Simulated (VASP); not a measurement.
# BN (P6_3mc) in VASP: single point with PBE

Aim: the single point of BN with PBE.

Everything below comes from runs of VASP 6.6.1. Logs are shortened: lines on timing, memory, paths and dates and some standing lists are left out, and cuts for length are marked.

### 1 The cell of the first run

Symmetry: P6_3mc, No. 186, hexagonal system. The conventional cell has a = 2.536 Å, b = 2.536 Å, c = 4.199 Å, α = 90.00°, β = 90.00°, γ = 120.00°. Within 2.1 Å of B (site symmetry 3m) lie 4 N at 1.56 to 1.57 Å. Within 2.1 Å of N (site symmetry 3m) lie 4 B at 1.56 to 1.57 Å.

### 2 Single point, PBE

INCAR reads:

```
  PREC = Accurate
  ENCUT = 600
  EDIFF = 1E-6
  ISMEAR = 0
  SIGMA = 0.01
  LREAL = False
  LASPH = True
  NELM = 120
  ALGO = Normal
  ISIF = 2
  LWAVE = False
  LCHARG = False
  GGA = PE
  NBANDS = 16
  GGA_COMPAT = False
```

KPOINTS reads:

```
regular mesh
0
Gamma
  12 12 6
```

POSCAR reads:

```
BN
1.0
    2.5360000000      0.0000000000      0.0000000000
   -1.2680000000      2.1962404240      0.0000000000
    0.0000000000      0.0000000000      4.1990000000
B N
2 2
Direct
    0.6666670000      0.3333330000      0.0000000000
    0.3333330000      0.6666670000      0.5000000000
    0.6666670000      0.3333330000      0.3750000000
    0.3333330000      0.6666670000      0.8750000000
```

Potentials or basis: VASP PAW PBE potentials, release 64 (B, N).

The run is started by

```
$ cat potpaw_PBE.64/B/POTCAR potpaw_PBE.64/N/POTCAR > POTCAR
$ mpirun -np 1 vasp_std > vasp.out
```

OUTCAR:

```text
PREC = Accurate
   ENCUT = 600
   EDIFF = 1E-6
   ISMEAR = 0
   LREAL = False
   LASPH = True
   NELM = 120
   ISIF = 2
   GGA = PE

 ion  position               nearest neighbor table
   1  0.667  0.333  0.000-   4 1.56   4 1.56   4 1.56   3 1.57
   2  0.333  0.667  0.500-   3 1.56   3 1.56   3 1.56   4 1.57
   3  0.667  0.333  0.375-   2 1.56   2 1.56   2 1.56   1 1.57
   4  0.333  0.667  0.875-   1 1.56   1 1.56   1 1.56   2 1.57

  LATTYP: Found a hexagonal cell.
 ALAT       =     2.5360000000
 C/A-ratio  =     1.6557570978

  Lattice vectors:

 A1 = (   2.5360000000,   0.0000000000,   0.0000000000)
 A2 = (  -1.2680000000,   2.1962404240,   0.0000000000)
 A3 = (   0.0000000000,   0.0000000000,   4.1990000000)

Analysis of symmetry for initial positions (statically):
=====================================================================
 Subroutine PRICEL returns:
 Original cell was already a primitive cell.

 Routine SETGRP: Setting up the symmetry group for a
 hexagonal supercell.

 Subroutine GETGRP returns: Found 12 space group operations
 (whereof  6 operations were pure point group operations)
 out of a pool of 24 trial point group operations.

The static configuration has the point symmetry C_3v.
 The point group associated with its full space group is C_6v.

Analysis of symmetry for dynamics (positions and initial velocities):
=====================================================================
 Subroutine PRICEL returns:
 Original cell was already a primitive cell.

 Routine SETGRP: Setting up the symmetry group for a
 hexagonal supercell.

 Subroutine GETGRP returns: Found 12 space group operations
 (whereof  6 operations were pure point group operations)
 out of a pool of 24 trial point group operations.

The dynamic configuration has the point symmetry C_3v.
 The point group associated with its full space group is C_6v.

 Subroutine INISYM returns: Found 12 space group operations
 (whereof  6 operations are pure point group operations),
 and found     1 'primitive' translations

----------------------------------------------------------------------------------------

                                     Primitive cell

  volume of cell :      23.3870

  direct lattice vectors                    reciprocal lattice vectors
     2.536000000  0.000000000  0.000000000     0.394321767  0.227661778  0.000000000
    -1.268000000  2.196240424  0.000000000     0.000000000  0.455323556  0.000000000
     0.000000000  0.000000000  4.199000000     0.000000000  0.000000000  0.238151941

  length of vectors
     2.536000000  2.536000000  4.199000000     0.455323556  0.455323556  0.238151941

  position of ions in fractional coordinates (direct lattice)
     0.666667000  0.333333000  0.000000000
     0.333333000  0.666667000  0.500000000
     0.666667000  0.333333000  0.375000000
     0.333333000  0.666667000  0.875000000

  ion indices of the primitive-cell ions
   primitive index   ion index
                 1           1
                 2           2
                 3           3
                 4           4

----------------------------------------------------------------------------------------

 KPOINTS: regular mesh

Automatic generation of k-mesh.
 Grid dimensions read from file:
 generate k-points for:   12   12    6

 Generating k-lattice:

  Cartesian coordinates                     Fractional coordinates (reciprocal lattice)
     0.032860147  0.018971815  0.000000000     0.083333333  0.000000000  0.000000000
     0.000000000  0.037943630  0.000000000     0.000000000  0.083333333  0.000000000
     0.000000000  0.000000000  0.039691990     0.000000000  0.000000000  0.166666667

  Length of vectors
     0.037943630  0.037943630  0.039691990

  Shift w.r.t. Gamma in fractional coordinates (k-lattice)
     0.000000000  0.000000000  0.000000000

 Subroutine IBZKPT returns following result:
 ===========================================

 Found     76 irreducible k-points:

 Following reciprocal coordinates:
            Coordinates               Weight
  0.000000  0.000000  0.000000      1.000000
  0.083333 -0.000000  0.000000      6.000000
  0.166667  0.000000  0.000000      6.000000
  0.250000  0.000000  0.000000      6.000000
  0.333333  0.000000  0.000000      6.000000
  0.416667  0.000000  0.000000      6.000000
[... 16 lines left out ...]
  0.250000  0.000000  0.166667     12.000000
  0.333333  0.000000  0.166667     12.000000
 [... further k-points ...]
   k-points           NKPTS =     76   k-points in BZ     NKDIM =     76   number of bands    NBANDS=     16
   number of dos      NEDOS =    301   number of ions     NIONS =      4
   total plane-waves  NPLWV =  14400
   dimension x,y,z NGX =    20 NGY =   20 NGZ =   36
   dimension x,y,z NGXF=    40 NGYF=   40 NGZF=   72
   ions per type =               2   2
   NGX,Y,Z   is equivalent  to a cutoff of  13.11, 13.11, 14.25 a.u.
   NGXF,Y,Z  is equivalent  to a cutoff of  26.22, 26.22, 28.51 a.u.
 SYSTEM =  unknown system
   PREC   = accura    normal or accurate (medium, high low for compatibility)
   ISTART =      0    job   : 0-new  1-cont  2-samecut
   ICHARG =      2    charge: 1-file 2-atom 10-const
   ISPIN  =      1    spin polarized calculation?
   LNONCOLLINEAR =      F non collinear calculations
   LSORBIT =      F    spin-orbit coupling
   LASPH  =      T    aspherical Exc in radial PAW
   ENCUT  =  600.0 eV  44.10 Ry    6.64 a.u.   5.07  5.07  8.39*2*pi/ulx,y,z
   NELM   =    120;   NELMIN=  2; NELMDL= -5     # of ELM steps
   EDIFF  = 0.1E-05   stopping-criterion for ELM
   LREAL  =      F    real-space projection
   EDIFFG = 0.1E-04   stopping-criterion for IOM
   NSW    =      0    number of steps for IOM
   IBRION =     -1    ionic relax: 0-MD 1-quasi-New 2-CG
   NFREE  =      0    steps in history (QN), initial steepest desc. (CG)
   ISIF   =      2    stress and relaxation
   ISYM   =      2    0-nonsym 1-usesym 2-fastsym
   POTIM  = 0.5000    time-step for ionic-motion
   TEBEG  =    0.0;   TEEND  =   0.0 temperature during run
   PSTRESS=    0.0 pullay stress
   NELECT =      16.0000    total number of electrons
   NUPDOWN=      -1.0000    fix difference up-down
   EMIN   =  10.00;   EMAX   =-10.00  energy-range for DOS
   EFERMI =   0.00;   METHOD = LEGACY
   ISMEAR =     0;   SIGMA  =   0.01  broadening in eV -4-tet -1-fermi 0-gaus
   EFERMI_NEDOS =   21; number of points for ismear=-14 and -15
   IALGO  =     38    algorithm
   IMIX   =      4    mixing-type and parameters
     AMIX     =   0.40;   BMIX     =  1.00
     AMIX_MAG =   1.60;   BMIX_MAG =  1.00
  volume/ion in A,a.u.               =       5.85        39.46
  Fermi-wavevector in a.u.,A,eV,Ry     =   1.442524  2.725976 28.312044  2.080877
  Thomas-Fermi vector in A             =   2.561035
   LORBIT       =      0    0 simple, 1 ext, 2 COOP (PROOUT), +10 PAW based schemes
   GGA     = PE    functional components
   LHFCALC =     F    Hartree Fock is set to
   AEXX    =    0.0000 exact exchange contribution
   IVDW    =     0    specifies the selected vdW correction
   LEPSILON=     F    determine dielectric tensor
   LRPA    =     F    only Hartree local field effects (RPA)
 non-spin polarized calculation
 Gauss-broadening in eV      SIGMA  =   0.01
  energy-cutoff  :      600.00
  volume of cell :       23.39
 maximum number of plane-waves:       801
   NGX = 11   NGY = 11   NGZ = 17

 number of electron      16.0000003 magnetization

 Free energy of the ion-electron system (eV)
  ---------------------------------------------------
  ext. energy  EPLUGINS =         0.00000000
  ---------------------------------------------------
  free energy    TOTEN  =       -34.82634446 eV

  energy without entropy =      -34.82634446  energy(sigma->0) =      -34.82634446

 E-fermi :   7.8374     XC(G=0): -12.8633

 val. band max:        7.6801152200   @ k =   0.0000   0.0000   0.0000
 cond. band min:      12.8796286618   @ k =   0.3333   0.3333   0.0000
 fundamental gap:      5.1995134418
 Fermi energy:         7.8374042747

 k-point     1 :       0.0000    0.0000    0.0000
  band No.  band energies     occupation
      1     -12.8384      2.00000
      2      -8.6449      2.00000
      3      -3.3279      2.00000
      4       5.5456      2.00000
      5       5.5457      2.00000
      6       7.4317      2.00000
[... 8 lines left out ...]
     15      19.6664      0.00000
     16      24.0210      0.00000

 k-point     2 :       0.0833   -0.0000    0.0000
  band No.  band energies     occupation
      1     -12.6859      2.00000
      2      -8.5275      2.00000
      3      -3.1766      2.00000
      4       4.8489      2.00000
      5       5.2593      2.00000
      6       7.1036      2.00000
[... 8 lines left out ...]
     15      20.1136      0.00000
     16      23.7873      0.00000

 k-point     3 :       0.1667    0.0000    0.0000
  band No.  band energies     occupation
      1     -12.2331      2.00000
      2      -8.1915      2.00000
      3      -2.7288      2.00000
      4       3.1715      2.00000
      5       4.5872      2.00000
      6       5.6802      2.00000
[... 8 lines left out ...]
     15      21.2777      0.00000
     16      23.1062      0.00000

 k-point     4 :       0.2500    0.0000    0.0000
  band No.  band energies     occupation
      1     -11.4970      2.00000
      2      -7.6995      2.00000
      3      -2.0054      2.00000
      4       1.1831      2.00000
      5       3.8358      2.00000
      6       3.8986      2.00000
[... 8 lines left out ...]
     15      22.7839      0.00000
     16      23.2346      0.00000
[... 324 lines left out ...]
 k-point    22 :       0.1667    0.0000    0.1667
  band No.  band energies     occupation
      1     -12.0688      2.00000
      2      -8.7282      2.00000
      3      -1.9249      2.00000
      4       3.3167      2.00000
      5       4.7195      2.00000
      6       5.2441      2.00000
[... 8 lines left out ...]
     15      20.9602      0.00000
     16      23.1018      0.00000

 k-point    23 :       0.2500    0.0000    0.1667
  band No.  band energies     occupation
      1     -11.3378      2.00000
      2      -8.1767      2.00000
      3      -1.3478      2.00000
      4       1.4016      2.00000
      5       3.4649      2.00000
      6       3.9755      2.00000
[... 8 lines left out ...]
     15      22.4454      0.00000
     16      23.3180      0.00000

 k-point    24 :       0.3333    0.0000    0.1667
  band No.  band energies     occupation
      1     -10.3698      2.00000
      2      -7.5828      2.00000
      3      -1.1999      2.00000
      4       0.2551      2.00000
      5       1.6661      2.00000
      6       3.3480      2.00000
[... 8 lines left out ...]
     15      23.8543      0.00000
     16      24.1346      0.00000

 [... further k-points ...]

------------------------ aborting loop because EDIFF is reached ----------------------------------------

  FORCE on cell =-STRESS in cart. coord.  units (eV):
  Direction    XX          YY          ZZ          XY          YZ          ZX
  --------------------------------------------------------------------------------------
  -------------------------------------------------------------------------------------
  Total        1.2260009      1.2260009      1.0502557      0.0000000      0.0000000     -0.0000000
  in kB       83.9897683     83.9897683     71.9499728      0.0000000      0.0000000     -0.0000000
  external PRESSURE =      79.9765031 kB  Pullay stress =       0.0000000 kB

 VOLUME and BASIS-vectors are now :
 -----------------------------------------------------------------------------
  energy-cutoff  :      600.00
  volume of cell :       23.39
      direct lattice vectors                 reciprocal lattice vectors
     2.536000000  0.000000000  0.000000000     0.394321767  0.227661778  0.000000000
    -1.268000000  2.196240424  0.000000000     0.000000000  0.455323556  0.000000000
     0.000000000  0.000000000  4.199000000     0.000000000  0.000000000  0.238151941

 POSITION                                       TOTAL-FORCE (eV/Angst)
 -----------------------------------------------------------------------------------
      1.26800      0.73208      0.00000         0.000000     -0.000000      0.057909
     -0.00000      1.46416      2.09950        -0.000000      0.000000      0.057909
      1.26800      0.73208      1.57462        -0.000000      0.000000     -0.057909
     -0.00000      1.46416      3.67413         0.000000     -0.000000     -0.057909
 -----------------------------------------------------------------------------------
    total drift:                                0.000069     -0.000040     -0.000236

  FREE ENERGIE OF THE ION-ELECTRON SYSTEM (eV)
  ---------------------------------------------------
  free  energy   TOTEN  =       -34.8263444581 eV

  energy  without entropy=      -34.8263444581  energy(sigma->0) =      -34.82634446
```

Run time: 26 s. Hardware: 1 thread of Intel Xeon (Emerald Rapids), shared host; peak memory 0.16 GiB.

Results:

- Free energy: -34.8263 eV
- Pressure: 8.0 GPa
- Largest force: 0.058 eV/Å
- Band gap on the k mesh: 5.20 eV (least direct gap 8.35 eV)

Forces in eV/Å, atoms in the order of the input:
```
B    0.000  0.000  0.058
B    0.000  0.000  0.058
N    0.000  0.000 -0.058
N    0.000  0.000 -0.058
```

Levels at points of the mesh, in eV from the valence-band top:
```tsv
k point	band 6	band 7	band 8	band 9	band 10	band 11
(0.00, 0.00, 0.00)	-0.25	0.00	0.00	8.44	8.44	8.62
(0.50, 0.00, 0.00)	-5.03	-4.44	-2.14	6.77	8.01	10.71
(0.00, 0.00, 0.50)	-1.18	-1.18	-1.18	9.61	9.61	10.00
(0.50, 0.00, 0.50)	-3.81	-3.59	-3.59	6.64	6.64	10.11
```

Caveat: the cell stands under pressure.
